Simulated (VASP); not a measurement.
# Sn3Se (I4/mmm) in VASP: a series of runs

Sn3Se is run at these levels: PBEsol; tasks: single point.

Program: VASP 6.6.1. These are calculated values, not measurements. Logs are shortened: lines on timing, memory, paths and dates and some standing lists are left out, and cuts for length are marked.

## (1) The cell of the first run

Symmetry: I4/mmm, No. 139, tetragonal system. Conventional cell: a = 5.173 Å, b = 5.173 Å, c = 7.865 Å, α = 90.00°, β = 90.00°, γ = 90.00°. Sn (site symmetry -4m2) has 10 Sn at 3.25 to 3.93 Å and 4 Se at 3.25 Å within 4.3 Å. Within 4.3 Å of Sn (site symmetry 4/mmm) lie 8 Sn at 3.25 Å and 6 Se at 3.66 to 3.93 Å. Se (site symmetry 4/mmm) has 14 Sn at 3.25 to 3.93 Å within 4.3 Å.

## (2) Single point, PBEsol (strain +0.0750 x Voigt [0, 0, 1, 0, 0, 0])

INCAR reads:

```
SYSTEM = Sn3Se
PREC = Accurate
ENCUT = 520
EDIFF = 1E-6
ISMEAR = 0
SIGMA = 0.15
LREAL = .FALSE.
LASPH = .TRUE.
NELM = 100
ALGO = Normal
ISIF = 2
LWAVE = .FALSE.
LCHARG = .FALSE.
GGA = PS
NBANDS = 32
```

KPOINTS reads:

```
Automatic mesh
0
G
  12 12 12
  0 0 0
```

POSCAR reads:

```
Sn3Se
1.0
    0.0000000000      3.6581854746      3.9325493852
    3.6581854746      0.0000000000      3.9325493852
    3.6581854746      3.6581854746      0.0000000000
Sn Se
3 1
Direct
    0.2500000000      0.2500000000      0.2500000000
    0.7500000000      0.7500000000      0.7500000000
    0.5000000000      0.5000000000      0.5000000000
    0.0000000000      0.0000000000      0.0000000000
```

Potentials or basis: VASP PAW PBE potentials, release 64 (Sn_d, Se).

Command:

```sh
> cat potpaw_PBE.64/Sn_d/POTCAR potpaw_PBE.64/Se/POTCAR > POTCAR
> mpirun -np 1 vasp_std > vasp.out
```

OUTCAR:

```text
SYSTEM = Sn3Se
   PREC = Accurate
   ENCUT = 520
   EDIFF = 1E-6
   ISMEAR = 0
   LREAL = .FALSE.
   LASPH = .TRUE.
   NELM = 100
   ISIF = 2
   GGA = PS

 ion  position               nearest neighbor table
   1  0.250  0.250  0.250-   4 3.25   4 3.25   4 3.25   3 3.25   4 3.25   3 3.25   3 3.25   3 3.25
                             2 3.66   2 3.66   2 3.66   2 3.66
   2  0.750  0.750  0.750-   3 3.25   3 3.25   3 3.25   3 3.25   4 3.25   4 3.25   4 3.25   4 3.25
                             1 3.66   1 3.66   1 3.66   1 3.66
   3  0.500  0.500  0.500-   1 3.25   1 3.25   1 3.25   1 3.25   2 3.25   2 3.25   2 3.25   2 3.25

   4  0.000  0.000  0.000-   2 3.25   2 3.25   2 3.25   1 3.25   2 3.25   1 3.25   1 3.25   1 3.25

  LATTYP: Found a body centered tetragonal cell.
 ALAT       =     5.1734555119
 C/A-ratio  =     1.5202795796

  Lattice vectors:

 A1 = (  -3.6581854746,   0.0000000000,   3.9325493852)
 A2 = (   3.6581854746,   0.0000000000,   3.9325493852)
 A3 = (   0.0000000000,   3.6581854746,  -3.9325493852)

Analysis of symmetry for initial positions (statically):
=====================================================================
 Subroutine PRICEL returns:
 Original cell was already a primitive cell.

 Routine SETGRP: Setting up the symmetry group for a
 body centered tetragonal supercell.

 Subroutine GETGRP returns: Found 16 space group operations
 (whereof 16 operations were pure point group operations)
 out of a pool of 16 trial point group operations.

The static configuration has the point symmetry D_4h.

Analysis of symmetry for dynamics (positions and initial velocities):
=====================================================================
 Subroutine PRICEL returns:
 Original cell was already a primitive cell.

 Routine SETGRP: Setting up the symmetry group for a
 body centered tetragonal supercell.

 Subroutine GETGRP returns: Found 16 space group operations
 (whereof 16 operations were pure point group operations)
 out of a pool of 16 trial point group operations.

The dynamic configuration has the point symmetry D_4h.

 Subroutine INISYM returns: Found 16 space group operations
 (whereof 16 operations are pure point group operations),
 and found     1 'primitive' translations

----------------------------------------------------------------------------------------

                                     Primitive cell

  volume of cell :     105.2533

  direct lattice vectors                    reciprocal lattice vectors
     0.000000000  3.658185475  3.932549385    -0.136679784  0.136679784  0.127143985
     3.658185475  0.000000000  3.932549385     0.136679784 -0.136679784  0.127143985
     3.658185475  3.658185475  0.000000000     0.136679784  0.136679784 -0.127143985

  length of vectors
     5.370965056  5.370965056  5.173455512     0.231361880  0.231361880  0.231361880

  position of ions in fractional coordinates (direct lattice)
     0.250000000  0.250000000  0.250000000
     0.750000000  0.750000000  0.750000000
     0.500000000  0.500000000  0.500000000
     0.000000000  0.000000000  0.000000000

  ion indices of the primitive-cell ions
   primitive index   ion index
                 1           1
                 2           2
                 3           3
                 4           4

----------------------------------------------------------------------------------------

 KPOINTS: Automatic mesh

Automatic generation of k-mesh.
 Grid dimensions read from file:
 generate k-points for:   12   12   12

 Generating k-lattice:

  Cartesian coordinates                     Fractional coordinates (reciprocal lattice)
    -0.011389982  0.011389982  0.010595332     0.083333333 -0.000000000  0.000000000
     0.011389982 -0.011389982  0.010595332    -0.000000000  0.083333333  0.000000000
     0.011389982  0.011389982 -0.010595332     0.000000000  0.000000000  0.083333333

  Length of vectors
     0.019280157  0.019280157  0.019280157

  Shift w.r.t. Gamma in fractional coordinates (k-lattice)
     0.000000000  0.000000000  0.000000000

 Subroutine IBZKPT returns following result:
 ===========================================

 Found    163 irreducible k-points:

 Following reciprocal coordinates:
            Coordinates               Weight
  0.000000  0.000000  0.000000      1.000000
  0.083333  0.000000  0.000000      8.000000
  0.166667  0.000000  0.000000      8.000000
  0.250000 -0.000000  0.000000      8.000000
  0.333333  0.000000  0.000000      8.000000
  0.416667  0.000000  0.000000      8.000000
[... 16 lines left out ...]
  0.500000  0.166667  0.000000      8.000000
 -0.416667  0.166667  0.000000      8.000000
 [... further k-points ...]
   k-points           NKPTS =    163   k-points in BZ     NKDIM =    163   number of bands    NBANDS=     32
   number of dos      NEDOS =    301   number of ions     NIONS =      4
   total plane-waves  NPLWV =  64000
   dimension x,y,z NGX =    40 NGY =   40 NGZ =   40
   dimension x,y,z NGXF=    80 NGYF=   80 NGZF=   80
   ions per type =               3   1
   NGX,Y,Z   is equivalent  to a cutoff of  12.38, 12.38, 12.85 a.u.
   NGXF,Y,Z  is equivalent  to a cutoff of  24.76, 24.76, 25.71 a.u.
 SYSTEM =  Sn3Se
   PREC   = accura    normal or accurate (medium, high low for compatibility)
   ISTART =      0    job   : 0-new  1-cont  2-samecut
   ICHARG =      2    charge: 1-file 2-atom 10-const
   ISPIN  =      1    spin polarized calculation?
   LNONCOLLINEAR =      F non collinear calculations
   LSORBIT =      F    spin-orbit coupling
   LASPH  =      T    aspherical Exc in radial PAW
   ENCUT  =  520.0 eV  38.22 Ry    6.18 a.u.   9.99  9.99  9.62*2*pi/ulx,y,z
   NELM   =    100;   NELMIN=  2; NELMDL= -5     # of ELM steps
   EDIFF  = 0.1E-05   stopping-criterion for ELM
   LREAL  =      F    real-space projection
   EDIFFG = 0.1E-04   stopping-criterion for IOM
   NSW    =      0    number of steps for IOM
   IBRION =     -1    ionic relax: 0-MD 1-quasi-New 2-CG
   NFREE  =      0    steps in history (QN), initial steepest desc. (CG)
   ISIF   =      2    stress and relaxation
   ISYM   =      2    0-nonsym 1-usesym 2-fastsym
   POTIM  = 0.5000    time-step for ionic-motion
   TEBEG  =    0.0;   TEEND  =   0.0 temperature during run
   PSTRESS=    0.0 pullay stress
   NELECT =      48.0000    total number of electrons
   NUPDOWN=      -1.0000    fix difference up-down
   EMIN   =  10.00;   EMAX   =-10.00  energy-range for DOS
   EFERMI =   0.00;   METHOD = LEGACY
   ISMEAR =     0;   SIGMA  =   0.15  broadening in eV -4-tet -1-fermi 0-gaus
   EFERMI_NEDOS =   21; number of points for ismear=-14 and -15
   IALGO  =     38    algorithm
   IMIX   =      4    mixing-type and parameters
     AMIX     =   0.40;   BMIX     =  1.00
     AMIX_MAG =   1.60;   BMIX_MAG =  1.00
  volume/ion in A,a.u.               =      26.31       177.57
  Fermi-wavevector in a.u.,A,eV,Ry     =   1.260115  2.381271 21.604538  1.587889
  Thomas-Fermi vector in A             =   2.393640
   LORBIT       =      0    0 simple, 1 ext, 2 COOP (PROOUT), +10 PAW based schemes
   GGA     = PS    functional components
   LHFCALC =     F    Hartree Fock is set to
   AEXX    =    0.0000 exact exchange contribution
   IVDW    =     0    specifies the selected vdW correction
   LEPSILON=     F    determine dielectric tensor
   LRPA    =     F    only Hartree local field effects (RPA)
 non-spin polarized calculation
 Gauss-broadening in eV      SIGMA  =   0.15
  energy-cutoff  :      520.00
  volume of cell :      105.25
 maximum number of plane-waves:      2882
   NGX = 19   NGY = 19   NGZ = 19

 number of electron      48.0000020 magnetization

 Free energy of the ion-electron system (eV)
  ---------------------------------------------------
  ext. energy  EPLUGINS =         0.00000000
  ---------------------------------------------------
  free energy    TOTEN  =       -16.60939948 eV

  energy without entropy =      -16.58202344  energy(sigma->0) =      -16.59571146

 E-fermi :   6.9441     XC(G=0): -10.3802

 val. band max:        6.9411063723   @ k =   0.4167   0.0833   0.2500
 cond. band min:       6.9444313039   @ k =   0.0833   0.0833   0.0000
 fundamental gap:      0.0033249317
 Fermi energy:         6.9440649168

 k-point     1 :       0.0000    0.0000    0.0000
  band No.  band energies     occupation
      1     -14.5426      2.00000
      2     -14.5277      2.00000
      3     -14.5038      2.00000
      4     -14.4988      2.00000
      5     -14.4988      2.00000
      6     -14.4974      2.00000
[... 24 lines left out ...]
     31      13.1625      0.00000
     32      13.4847      0.00000

 k-point     2 :       0.0833    0.0000    0.0000
  band No.  band energies     occupation
      1     -14.5404      2.00000
      2     -14.5260      2.00000
      3     -14.5084      2.00000
      4     -14.5036      2.00000
      5     -14.5020      2.00000
      6     -14.4933      2.00000
[... 24 lines left out ...]
     31      12.8664      0.00000
     32      13.3032      0.00000

 k-point     3 :       0.1667    0.0000    0.0000
  band No.  band energies     occupation
      1     -14.5341      2.00000
      2     -14.5212      2.00000
      3     -14.5137      2.00000
      4     -14.5093      2.00000
      5     -14.5054      2.00000
      6     -14.4893      2.00000
[... 24 lines left out ...]
     31      12.0680      0.00000
     32      13.0974      0.00000

 k-point     4 :       0.2500   -0.0000    0.0000
  band No.  band energies     occupation
      1     -14.5242      2.00000
      2     -14.5168      2.00000
      3     -14.5148      2.00000
      4     -14.5120      2.00000
      5     -14.5089      2.00000
      6     -14.4860      2.00000
[... 24 lines left out ...]
     31      12.1453      0.00000
     32      12.9728      0.00000

 k-point     5 :       0.3333    0.0000    0.0000
  band No.  band energies     occupation
      1     -14.5195      2.00000
      2     -14.5136      2.00000
      3     -14.5122      2.00000
      4     -14.5115      2.00000
      5     -14.5027      2.00000
      6     -14.4837      2.00000
[... 584 lines left out ...]
     31      12.4786      0.00000
     32      12.7181      0.00000

 k-point    22 :       0.4167    0.1667    0.0000
  band No.  band energies     occupation
      1     -14.5276      2.00000
      2     -14.5209      2.00000
      3     -14.5175      2.00000
      4     -14.5039      2.00000
      5     -14.4975      2.00000
      6     -14.4896      2.00000
[... 24 lines left out ...]
     31      12.4692      0.00000
     32      13.7002      0.00000

 k-point    23 :       0.5000    0.1667    0.0000
  band No.  band energies     occupation
      1     -14.5271      2.00000
      2     -14.5156      2.00000
      3     -14.5062      2.00000
      4     -14.5058      2.00000
      5     -14.4938      2.00000
      6     -14.4820      2.00000
[... 24 lines left out ...]
     31      12.2947      0.00000
     32      14.8420      0.00000

 k-point    24 :      -0.4167    0.1667    0.0000
  band No.  band energies     occupation
      1     -14.5245      2.00000
      2     -14.5154      2.00000
      3     -14.5044      2.00000
      4     -14.4933      2.00000
      5     -14.4909      2.00000
      6     -14.4845      2.00000
[... 24 lines left out ...]
     31      12.3903      0.00000
     32      15.4363      0.00000

 [... further k-points ...]

------------------------ aborting loop because EDIFF is reached ----------------------------------------

  FORCE on cell =-STRESS in cart. coord.  units (eV):
  Direction    XX          YY          ZZ          XY          YZ          ZX
  --------------------------------------------------------------------------------------
  -------------------------------------------------------------------------------------
  Total       -2.2367920     -2.2367920     -2.3938477      0.0000000     -0.0000000     -0.0000000
  in kB      -34.0487017    -34.0487017    -36.4394214      0.0000000     -0.0000000     -0.0000000
  external PRESSURE =     -34.8456083 kB  Pullay stress =       0.0000000 kB

 VOLUME and BASIS-vectors are now :
 -----------------------------------------------------------------------------
  energy-cutoff  :      520.00
  volume of cell :      105.25
      direct lattice vectors                 reciprocal lattice vectors
     0.000000000  3.658185475  3.932549385    -0.136679784  0.136679784  0.127143985
     3.658185475  0.000000000  3.932549385     0.136679784 -0.136679784  0.127143985
     3.658185475  3.658185475  0.000000000     0.136679784  0.136679784 -0.127143985

 POSITION                                       TOTAL-FORCE (eV/Angst)
 -----------------------------------------------------------------------------------
      1.82909      1.82909      1.96627        -0.000000     -0.000000      0.000000
      5.48728      5.48728      5.89882         0.000000      0.000000     -0.000000
      3.65819      3.65819      3.93255        -0.000000      0.000000     -0.000000
      0.00000      0.00000      0.00000        -0.000000      0.000000     -0.000000
 -----------------------------------------------------------------------------------
    total drift:                               -0.000000     -0.000000      0.000000

  FREE ENERGIE OF THE ION-ELECTRON SYSTEM (eV)
  ---------------------------------------------------
  free  energy   TOTEN  =       -16.6093994794 eV

  energy  without entropy=      -16.5820234425  energy(sigma->0) =      -16.59571146
```

Run time: 9.9 min. Hardware: 1 thread of Intel Xeon 8259CL, shared host; peak memory 0.58 GiB.

Results:

| Quantity | Value |
| --- | --- |
| Free energy | -16.6094 eV |
| Pressure | -3.5 GPa |
| Band gap on the k mesh | zero (bands 24 and 25 overlap by 2.13 eV) |

Stress tensor (GPa, compression positive):
```
-3.40  0.00  0.00
 0.00 -3.40  0.00
 0.00  0.00 -3.64
```

Caveat: the cell differs from its parent crystal (strain +0.0750 x Voigt [0, 0, 1, 0, 0, 0]); the cell stands under tension; the PAW data sets were made with another functional, which shifts forces and pressure a little; spin-orbit coupling is left out, which moves the levels of the heavy elements.

## (3) Single point, PBEsol (strain +0.0875 x Voigt [0, 0, 1, 0, 0, 0])

INCAR reads:

```
  PREC = Accurate
  ENCUT = 520
  EDIFF = 1E-6
  ISMEAR = 0
  SIGMA = 0.15
  LREAL = False
  LASPH = True
  NELM = 100
  ALGO = Normal
  ISIF = 2
  LWAVE = False
  LCHARG = False
  GGA = PS
  NBANDS = 32
```

KPOINTS reads:

```
Automatic mesh
0
Gamma
  12 12 12
```

POSCAR: that of step 2 with these lines changed.

```diff
@@ -2,4 +2,4 @@
 1.0
-    0.0000000000      3.6581854746      3.9325493852
-    3.6581854746      0.0000000000      3.9325493852
+    0.0000000000      3.6581854746      3.9782767036
+    3.6581854746      0.0000000000      3.9782767036
     3.6581854746      3.6581854746      0.0000000000
```

Potentials or basis: VASP PAW PBE potentials, release 64 (Sn_d, Se).

Command:

```sh
> cat potpaw_PBE.64/Sn_d/POTCAR potpaw_PBE.64/Se/POTCAR > POTCAR
> mpirun -np 1 vasp_std > vasp.out
```

It took 8.8 min on 1 thread of Intel Xeon 8259CL, shared host; peak memory 0.58 GiB.

The run converged. Its results:

```
Free energy            : -16.5801 eV
Pressure               : -3.9 GPa
Band gap on the k mesh : zero (bands 24 and 25 overlap by 2.19 eV)
```

Stress tensor (GPa, compression positive):
```
-3.84  0.00  0.00
 0.00 -3.84  0.00
 0.00  0.00 -4.11
```

Levels at points of the mesh, in eV from the Fermi level:
| k point | band 22 | band 23 | band 24 | band 25 | band 26 | band 27 |
| --- | --- | --- | --- | --- | --- | --- |
| (0.00, 0.00, 0.00) | -2.85 | -1.41 | -1.41 | -1.09 | -0.95 | -0.16 |
| (0.50, 0.00, 0.00) | -2.25 | -1.92 | -0.91 | 0.30 | 1.79 | 2.33 |
| (0.50, 0.50, 0.00) | -0.40 | 0.52 | 0.52 | 1.39 | 2.94 | 2.94 |
| (0.50, 0.00, 0.50) | -0.48 | -0.09 | 0.49 | 0.87 | 1.89 | 3.07 |

Caveat: the cell differs from its parent crystal (strain +0.0875 x Voigt [0, 0, 1, 0, 0, 0]); the cell stands under tension; the PAW data sets were made with another functional, which shifts forces and pressure a little; spin-orbit coupling is left out, which moves the levels of the heavy elements.

The gap in the log of VASP goes by the Fermi energy; the results here count the filled bands.